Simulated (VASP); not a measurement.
# CaO (P6_3/mmc) in VASP: notebook

Runs on CaO. Level: PBE. Tasks: single point.

Program: VASP 6.6.1. These are calculated values, not measurements. Logs are shortened: lines on timing, memory, paths and dates and some standing lists are left out, and cuts for length are marked.

## (1) The cell of the first run

It takes space group P6_3/mmc (No. 194, hexagonal). The conventional cell has a = 3.872 Å, b = 3.872 Å, c = 4.928 Å, α = 90.00°, β = 90.00°, γ = 120.00°. Ca (site symmetry -6m2) has 5 O at 2.24 to 2.46 Å within 3.0 Å. Within 3.0 Å of O (site symmetry -6m2) lie 5 Ca at 2.24 to 2.46 Å.

## (2) Single point, PBE (strain -0.030 along x and y, +0.030 along z)

Input file INCAR:

```
SYSTEM = CaO
PREC = Accurate
ENCUT = 520
EDIFF = 1E-6
ISMEAR = 0
SIGMA = 0.05
LREAL = .False.
LASPH = .True.
NELM = 80
ALGO = Normal
ISIF = 2
LWAVE = .False.
LCHARG = .False.
GGA = PE
NBANDS = 24
```

Input file KPOINTS:

```
Automatic mesh
0
Gamma
  9 9 6
  0 0 0
```

Input file POSCAR:

```
CaO
1.0
    3.8722165498      0.0000000000      0.0000000000
   -1.9361082749      3.3534379011      0.0000000000
    0.0000000000      0.0000000000      4.9283852103
Ca O
2 2
Direct
    0.3333333333      0.6666666667      0.7500000000
    0.6666666667      0.3333333333      0.2500000000
    0.3333333333      0.6666666667      0.2500000000
    0.6666666667      0.3333333333      0.7500000000
```

Potentials or basis: VASP PAW PBE potentials, release 64 (Ca_sv, O).

The run is started by

```
> cat potpaw_PBE.64/Ca_sv/POTCAR potpaw_PBE.64/O/POTCAR > POTCAR
> mpirun -np 1 vasp_std > vasp.out
```

OUTCAR:

```text
SYSTEM = CaO
   PREC = Accurate
   ENCUT = 520
   EDIFF = 1E-6
   ISMEAR = 0
   LREAL = .False.
   LASPH = .True.
   NELM = 80
   ISIF = 2
   GGA = PE

 ion  position               nearest neighbor table
   1  0.333  0.667  0.750-   4 2.24   4 2.24   4 2.24   3 2.46   3 2.46
   2  0.667  0.333  0.250-   3 2.24   3 2.24   3 2.24   4 2.46   4 2.46
   3  0.333  0.667  0.250-   2 2.24   2 2.24   2 2.24   1 2.46   1 2.46
   4  0.667  0.333  0.750-   1 2.24   1 2.24   1 2.24   2 2.46   2 2.46

  LATTYP: Found a hexagonal cell.
 ALAT       =     3.8722165498
 C/A-ratio  =     1.2727555773

  Lattice vectors:

 A1 = (   3.8722165498,   0.0000000000,   0.0000000000)
 A2 = (  -1.9361082749,   3.3534379011,   0.0000000000)
 A3 = (   0.0000000000,   0.0000000000,   4.9283852103)

Analysis of symmetry for initial positions (statically):
=====================================================================
 Subroutine PRICEL returns:
 Original cell was already a primitive cell.

 Routine SETGRP: Setting up the symmetry group for a
 hexagonal supercell.

 Subroutine GETGRP returns: Found 24 space group operations
 (whereof 12 operations were pure point group operations)
 out of a pool of 24 trial point group operations.

The static configuration has the point symmetry D_3d.
 The point group associated with its full space group is D_6h.

Analysis of symmetry for dynamics (positions and initial velocities):
=====================================================================
 Subroutine PRICEL returns:
 Original cell was already a primitive cell.

 Routine SETGRP: Setting up the symmetry group for a
 hexagonal supercell.

 Subroutine GETGRP returns: Found 24 space group operations
 (whereof 12 operations were pure point group operations)
 out of a pool of 24 trial point group operations.

The dynamic configuration has the point symmetry D_3d.
 The point group associated with its full space group is D_6h.

 Subroutine INISYM returns: Found 24 space group operations
 (whereof 12 operations are pure point group operations),
 and found     1 'primitive' translations

----------------------------------------------------------------------------------------

                                     Primitive cell

  volume of cell :      63.9963

  direct lattice vectors                    reciprocal lattice vectors
     3.872216550  0.000000000  0.000000000     0.258250020  0.149100718  0.000000000
    -1.936108275  3.353437901  0.000000000     0.000000000  0.298201437  0.000000000
[... 92 lines left out ...]
   NSW    =      0    number of steps for IOM
   IBRION =     -1    ionic relax: 0-MD 1-quasi-New 2-CG
   NFREE  =      0    steps in history (QN), initial steepest desc. (CG)
   ISIF   =      2    stress and relaxation
   ISYM   =      2    0-nonsym 1-usesym 2-fastsym
   POTIM  = 0.5000    time-step for ionic-motion
   TEBEG  =    0.0;   TEEND  =   0.0 temperature during run
   PSTRESS=    0.0 pullay stress
   NELECT =      32.0000    total number of electrons
   NUPDOWN=      -1.0000    fix difference up-down
   EMIN   =  10.00;   EMAX   =-10.00  energy-range for DOS
   EFERMI =   0.00;   METHOD = LEGACY
   ISMEAR =     0;   SIGMA  =   0.05  broadening in eV -4-tet -1-fermi 0-gaus
   EFERMI_NEDOS =   21; number of points for ismear=-14 and -15
   IALGO  =     38    algorithm
   IMIX   =      4    mixing-type and parameters
     AMIX     =   0.40;   BMIX     =  1.00
     AMIX_MAG =   1.60;   BMIX_MAG =  1.00
  volume/ion in A,a.u.               =      16.00       107.97
  Fermi-wavevector in a.u.,A,eV,Ry     =   1.299391  2.455494 22.972320  1.688418
  Thomas-Fermi vector in A             =   2.430658
   LORBIT       =      0    0 simple, 1 ext, 2 COOP (PROOUT), +10 PAW based schemes
   GGA     = PE    functional components
   LHFCALC =     F    Hartree Fock is set to
   AEXX    =    0.0000 exact exchange contribution
   IVDW    =     0    specifies the selected vdW correction
   LEPSILON=     F    determine dielectric tensor
   LRPA    =     F    only Hartree local field effects (RPA)
 non-spin polarized calculation
 Gauss-broadening in eV      SIGMA  =   0.05
  energy-cutoff  :      520.00
  volume of cell :       64.00
 maximum number of plane-waves:      1753
 NGX is ok and might be reduce to    30

 number of electron      31.9999992 magnetization

 Free energy of the ion-electron system (eV)
  ---------------------------------------------------
  ext. energy  EPLUGINS =         0.00000000
  ---------------------------------------------------
  free energy    TOTEN  =       -25.24526572 eV

  energy without entropy =      -25.24526572  energy(sigma->0) =      -25.24526572

 E-fermi :   1.7275     XC(G=0):  -9.5463

 val. band max:        1.4060364751   @ k =   0.0000   0.0000   0.0000
 cond. band min:       4.8237907914   @ k =   0.0000   0.0000   0.0000
 fundamental gap:      3.4177543163
 Fermi energy:         1.7274729811

 k-point     1 :       0.0000    0.0000    0.0000
  band No.  band energies     occupation
      1     -36.0079      2.00000
      2     -35.8776      2.00000
      3     -17.4010      2.00000
      4     -17.0816      2.00000
      5     -17.0816      2.00000
      6     -16.9039      2.00000
[... 637 lines left out ...]
     23       9.9886      0.00000
     24      10.4506      0.00000

 [... further k-points ...]

------------------------ aborting loop because EDIFF is reached ----------------------------------------

  FORCE on cell =-STRESS in cart. coord.  units (eV):
  Direction    XX          YY          ZZ          XY          YZ          ZX
  --------------------------------------------------------------------------------------
  -------------------------------------------------------------------------------------
  Total        2.9904525      2.9904525     -0.2054497      0.0000000      0.0000000      0.0000000
  in kB       74.8674323     74.8674323     -5.1435340      0.0000000      0.0000000      0.0000000
  external PRESSURE =      48.1971102 kB  Pullay stress =       0.0000000 kB

 VOLUME and BASIS-vectors are now :
 -----------------------------------------------------------------------------
  energy-cutoff  :      520.00
  volume of cell :       64.00
      direct lattice vectors                 reciprocal lattice vectors
     3.872216550  0.000000000  0.000000000     0.258250020  0.149100718  0.000000000
    -1.936108275  3.353437901  0.000000000     0.000000000  0.298201437  0.000000000
     0.000000000  0.000000000  4.928385210     0.000000000  0.000000000  0.202906217

 POSITION                                       TOTAL-FORCE (eV/Angst)
 -----------------------------------------------------------------------------------
     -0.00000      2.23563      3.69629        -0.000000     -0.000000      0.000000
      1.93611      1.11781      1.23210         0.000000     -0.000000      0.000000
     -0.00000      2.23563      1.23210        -0.000000      0.000000      0.000000
      1.93611      1.11781      3.69629         0.000000      0.000000      0.000000
 -----------------------------------------------------------------------------------
    total drift:                                0.000000     -0.000000      0.000000

  FREE ENERGIE OF THE ION-ELECTRON SYSTEM (eV)
  ---------------------------------------------------
  free  energy   TOTEN  =       -25.2452657180 eV

  energy  without entropy=      -25.2452657180  energy(sigma->0) =      -25.24526572
```

OSZICAR:

```text
N       E                     dE             d eps       ncg     rms          rms(c)
DAV:   1     0.326402045154E+03    0.32640E+03   -0.16486E+04  2304   0.133E+03
DAV:   2    -0.319904965780E+01   -0.32960E+03   -0.31276E+03  2640   0.394E+02
DAV:   3    -0.291075990874E+02   -0.25909E+02   -0.25724E+02  3768   0.105E+02
DAV:   4    -0.300049121931E+02   -0.89731E+00   -0.89605E+00  3256   0.172E+01
DAV:   5    -0.300266839757E+02   -0.21772E-01   -0.21771E-01  3296   0.199E+00    0.132E+01
DAV:   6    -0.253293874002E+02    0.46973E+01   -0.21514E+01  3096   0.302E+01    0.530E+00
DAV:   7    -0.252832668493E+02    0.46121E-01   -0.25683E+00  2920   0.106E+01    0.285E+00
DAV:   8    -0.252577515197E+02    0.25515E-01   -0.39072E-01  3320   0.483E+00    0.104E+00
DAV:   9    -0.252417371301E+02    0.16014E-01   -0.12400E-01  2864   0.219E+00    0.231E-01
DAV:  10    -0.252455892307E+02   -0.38521E-02   -0.11896E-02  2584   0.764E-01    0.164E-01
DAV:  11    -0.252454016976E+02    0.18753E-03   -0.68777E-03  3000   0.473E-01    0.990E-02
DAV:  12    -0.252452639662E+02    0.13773E-03   -0.94914E-04  2688   0.235E-01    0.170E-02
DAV:  13    -0.252452653523E+02   -0.13862E-05   -0.53222E-05  3088   0.495E-02    0.720E-03
DAV:  14    -0.252452657180E+02   -0.36563E-06   -0.41044E-06  2568   0.127E-02
   1 F= -.25245266E+02 E0= -.25245266E+02  d E =-.653113E-22
```

It took 40 s on 1 thread of Intel Xeon 6975P-C (Granite Rapids), shared host; peak memory 0.21 GiB.

Results:

```yaml
Free_energy: -25.2453 eV
Pressure: 4.8 GPa
Band_gap_on_the_k_mesh: 3.42 eV
```

Levels at points of the mesh, in eV from the valence-band top:
| k point | band 13 | band 14 | band 15 | band 16 | band 17 | band 18 | band 19 | band 20 |
| --- | --- | --- | --- | --- | --- | --- | --- | --- |
| (0.00, 0.00, 0.00) | -1.17 | -1.17 | -1.17 | 0.00 | 3.42 | 6.45 | 6.45 | 7.47 |
| (0.00, 0.00, 0.50) | -1.25 | -1.25 | -1.25 | -1.25 | 5.31 | 5.31 | 7.93 | 7.93 |

Caveat: the cell differs from its parent crystal (strain -0.030 along x and y, +0.030 along z); the stress differs along the axes, from -1 to 7 GPa.

## (3) Single point, PBE (strain +0.000 along x and y, -0.030 along z)

Input file INCAR:

```
  ALGO = Normal
  EDIFF = 1E-6
  ENCUT = 520
  GGA = PE
  ISIF = 2
  ISMEAR = 0
  LASPH = T
  LCHARG = F
  LREAL = F
  LWAVE = F
  NBANDS = 24
  NELM = 60
  PREC = Accurate
  SIGMA = 0.05
```

Input file KPOINTS:

```
k-points
0
Gamma
  9 9 6
```

Input file POSCAR:

```
CaO
1.0
    3.9919758245      0.0000000000      0.0000000000
   -1.9959879122      3.4571524753      0.0000000000
    0.0000000000      0.0000000000      4.6412948097
Ca O
2 2
Direct
    0.3333333333      0.6666666667      0.7500000000
    0.6666666667      0.3333333333      0.2500000000
    0.3333333333      0.6666666667      0.2500000000
    0.6666666667      0.3333333333      0.7500000000
```

Potentials or basis: VASP PAW PBE potentials, release 64 (Ca_sv, O).

The run is started by

```
> cat potpaw_PBE.64/Ca_sv/POTCAR potpaw_PBE.64/O/POTCAR > POTCAR
> mpirun -np 1 vasp_std > vasp.out
```

It took 34 s on 1 thread of Intel Xeon 6975P-C (Granite Rapids), shared host; peak memory 0.21 GiB.

Results (log left out):

```yaml
Free_energy: -25.2803 eV
Pressure: 4.9 GPa
Band_gap_on_the_k_mesh: 3.15 eV
```

Stress tensor (GPa, compression positive):
```
2.96 0.00 0.00
0.00 2.96 0.00
0.00 0.00 8.91
```

Levels at points of the mesh, in eV from the valence-band top:
```
           k point  band 13  band 14  band 15  band 16  band 17  band 18  band 19  band 20
(0.00, 0.00, 0.00)    -1.25    -1.25    -1.01     0.00     3.15     6.09     6.09     7.96
(0.00, 0.00, 0.50)    -1.42    -1.42    -1.42    -1.42     4.95     4.95     7.91     7.91
```

Caveat: the cell differs from its parent crystal (strain +0.000 along x and y, -0.030 along z); the stress differs along the axes, from 3 to 9 GPa. A k mesh can miss the band edges.

## (4) Single point, PBE (strain -0.015 along x and y, +0.000 along z)

Input file INCAR:

```
PREC = Accurate
ENCUT = 520
EDIFF = 1E-6
ISMEAR = 0
SIGMA = 0.05
LREAL = False
LASPH = True
NELM = 60
ALGO = Normal
ISIF = 2
LWAVE = False
LCHARG = False
GGA = PE
NBANDS = 24
```

Input file KPOINTS:

```
regular mesh
0
Gamma
  9 9 6
```

Input file POSCAR:

```
CaO
1.0
    3.9320961871      0.0000000000      0.0000000000
   -1.9660480935      3.4052951882      0.0000000000
    0.0000000000      0.0000000000      4.7848400100
Ca O
2 2
Direct
    0.3333333333      0.6666666667      0.7500000000
    0.6666666667      0.3333333333      0.2500000000
    0.3333333333      0.6666666667      0.2500000000
    0.6666666667      0.3333333333      0.7500000000
```

Potentials or basis: VASP PAW PBE potentials, release 64 (Ca_sv, O).

The run is started by

```
> cat potpaw_PBE.64/Ca_sv/POTCAR potpaw_PBE.64/O/POTCAR > POTCAR
> mpirun -np 1 vasp_std > vasp.out
```

OUTCAR:

```text
PREC = Accurate
   ENCUT = 520
   EDIFF = 1E-6
   ISMEAR = 0
   LREAL = False
   LASPH = True
   NELM = 60
   ISIF = 2
   GGA = PE

 ion  position               nearest neighbor table
   1  0.333  0.667  0.750-   4 2.27   4 2.27   4 2.27   3 2.39   3 2.39
   2  0.667  0.333  0.250-   3 2.27   3 2.27   3 2.27   4 2.39   4 2.39
   3  0.333  0.667  0.250-   2 2.27   2 2.27   2 2.27   1 2.39   1 2.39
   4  0.667  0.333  0.750-   1 2.27   1 2.27   1 2.27   2 2.39   2 2.39

  LATTYP: Found a hexagonal cell.
 ALAT       =     3.9320961871
 C/A-ratio  =     1.2168674881

  Lattice vectors:

 A1 = (   3.9320961871,   0.0000000000,   0.0000000000)
 A2 = (  -1.9660480935,   3.4052951882,   0.0000000000)
 A3 = (   0.0000000000,   0.0000000000,   4.7848400100)

Analysis of symmetry for initial positions (statically):
=====================================================================
 Subroutine PRICEL returns:
 Original cell was already a primitive cell.

 Routine SETGRP: Setting up the symmetry group for a
 hexagonal supercell.

 Subroutine GETGRP returns: Found 24 space group operations
 (whereof 12 operations were pure point group operations)
 out of a pool of 24 trial point group operations.

The static configuration has the point symmetry D_3d.
 The point group associated with its full space group is D_6h.

Analysis of symmetry for dynamics (positions and initial velocities):
=====================================================================
 Subroutine PRICEL returns:
 Original cell was already a primitive cell.

 Routine SETGRP: Setting up the symmetry group for a
 hexagonal supercell.

 Subroutine GETGRP returns: Found 24 space group operations
 (whereof 12 operations were pure point group operations)
 out of a pool of 24 trial point group operations.

The dynamic configuration has the point symmetry D_3d.
 The point group associated with its full space group is D_6h.

 Subroutine INISYM returns: Found 24 space group operations
[... 121 lines left out ...]
     AMIX_MAG =   1.60;   BMIX_MAG =  1.00
  volume/ion in A,a.u.               =      16.02       108.09
  Fermi-wavevector in a.u.,A,eV,Ry     =   1.298901  2.454567 22.954985  1.687144
  Thomas-Fermi vector in A             =   2.430199
   LORBIT       =      0    0 simple, 1 ext, 2 COOP (PROOUT), +10 PAW based schemes
   GGA     = PE    functional components
   LHFCALC =     F    Hartree Fock is set to
   AEXX    =    0.0000 exact exchange contribution
   IVDW    =     0    specifies the selected vdW correction
   LEPSILON=     F    determine dielectric tensor
   LRPA    =     F    only Hartree local field effects (RPA)
 non-spin polarized calculation
 Gauss-broadening in eV      SIGMA  =   0.05
  energy-cutoff  :      520.00
  volume of cell :       64.07
 maximum number of plane-waves:      1752
 NGX is ok and might be reduce to    30

 number of electron      31.9999973 magnetization

 Free energy of the ion-electron system (eV)
  ---------------------------------------------------
  ext. energy  EPLUGINS =         0.00000000
  ---------------------------------------------------
  free energy    TOTEN  =       -25.30570776 eV

  energy without entropy =      -25.30570776  energy(sigma->0) =      -25.30570776

 E-fermi :   1.7093     XC(G=0):  -9.5344

 val. band max:        1.4687889181   @ k =   0.0000   0.0000   0.0000
 cond. band min:       4.7828411729   @ k =   0.0000   0.0000   0.0000
 fundamental gap:      3.3140522548
 Fermi energy:         1.7092714803

 k-point     1 :       0.0000    0.0000    0.0000
  band No.  band energies     occupation
      1     -36.0346      2.00000
      2     -35.8905      2.00000
      3     -17.4149      2.00000
      4     -17.1326      2.00000
      5     -17.1326      2.00000
      6     -16.9266      2.00000
[... 637 lines left out ...]
     23      10.1659      0.00000
     24      10.4376      0.00000

 [... further k-points ...]

------------------------ aborting loop because EDIFF is reached ----------------------------------------

  FORCE on cell =-STRESS in cart. coord.  units (eV):
  Direction    XX          YY          ZZ          XY          YZ          ZX
  --------------------------------------------------------------------------------------
  -------------------------------------------------------------------------------------
  Total        1.9583447      1.9583447      1.3138164      0.0000000     -0.0000000      0.0000000
  in kB       48.9726260     48.9726260     32.8548076      0.0000000     -0.0000000      0.0000000
  external PRESSURE =      43.6000199 kB  Pullay stress =       0.0000000 kB

 VOLUME and BASIS-vectors are now :
 -----------------------------------------------------------------------------
  energy-cutoff  :      520.00
  volume of cell :       64.07
      direct lattice vectors                 reciprocal lattice vectors
     3.932096187  0.000000000  0.000000000     0.254317278  0.146830149  0.000000000
    -1.966048093  3.405295188  0.000000000     0.000000000  0.293660298  0.000000000
     0.000000000  0.000000000  4.784840010     0.000000000  0.000000000  0.208993404

 POSITION                                       TOTAL-FORCE (eV/Angst)
 -----------------------------------------------------------------------------------
     -0.00000      2.27020      3.58863        -0.000000      0.000000      0.000000
      1.96605      1.13510      1.19621         0.000000     -0.000000      0.000000
     -0.00000      2.27020      1.19621         0.000000      0.000000      0.000000
      1.96605      1.13510      3.58863        -0.000000     -0.000000      0.000000
 -----------------------------------------------------------------------------------
    total drift:                               -0.000000      0.000000     -0.000000

  FREE ENERGIE OF THE ION-ELECTRON SYSTEM (eV)
  ---------------------------------------------------
  free  energy   TOTEN  =       -25.3057077572 eV

  energy  without entropy=      -25.3057077572  energy(sigma->0) =      -25.30570776
```

stdout:

```text
POSCAR found type information on POSCAR CaO
 POSCAR found :  2 types and       4 ions
 scaLAPACK will be used
 LDA part: xc-table for (Slater+PW92), standard interpolation
 POSCAR, INCAR and KPOINTS ok, starting setup
 FFT: planning ... GRIDC
 FFT: planning ... GRID_SOFT
 FFT: planning ... GRID
 WAVECAR not read
 entering main loop
```

Run time: 33 s. Hardware: 1 thread of Intel Xeon 6975P-C (Granite Rapids), shared host; peak memory 0.21 GiB.

What came out:

```yaml
Free_energy: -25.3057 eV
Pressure: 4.4 GPa
Band_gap_on_the_k_mesh: 3.31 eV
```

Levels at points of the mesh, in eV from the valence-band top:
```
           k point  band 14  band 15  band 16  band 17  band 18  band 19
(0.00, 0.00, 0.00)    -1.20    -1.11     0.00     3.31     6.26     6.26
(0.00, 0.00, 0.50)    -1.32    -1.32    -1.32     5.14     5.14     7.91
```

Caveat: the cell differs from its parent crystal (strain -0.015 along x and y, +0.000 along z); the cell stands under pressure. A k mesh can miss the band edges.

## (5) Summary

```tsv
cell	gap on the mesh (eV)	pressure (GPa)
a = 3.872, b = 3.872, c = 4.928 Å, angles 90.0, 90.0, 120.0°, 4 atoms	3.42	4.8
a = 3.992, b = 3.992, c = 4.641 Å, angles 90.0, 90.0, 120.0°, 4 atoms	3.15	4.9
a = 3.932, b = 3.932, c = 4.785 Å, angles 90.0, 90.0, 120.0°, 4 atoms	3.31	4.4
```

Alike in all rows: task single point; level PBE; potentials or basis VASP PAW PBE potentials, release 64 (Ca_sv, O); no spin polarisation; k mesh 9 × 9 × 6; cutoff (eV) 520; smearing gaussian 0.05 eV.

Caveats: the stress differs along the axes, from -1 to 7 GPa (at least some runs); the stress differs along the axes, from 3 to 9 GPa (at least some runs); the cell stands under pressure (at least some runs).

Total energies depend on the potentials used, so only differences within one code and one set of settings carry meaning.
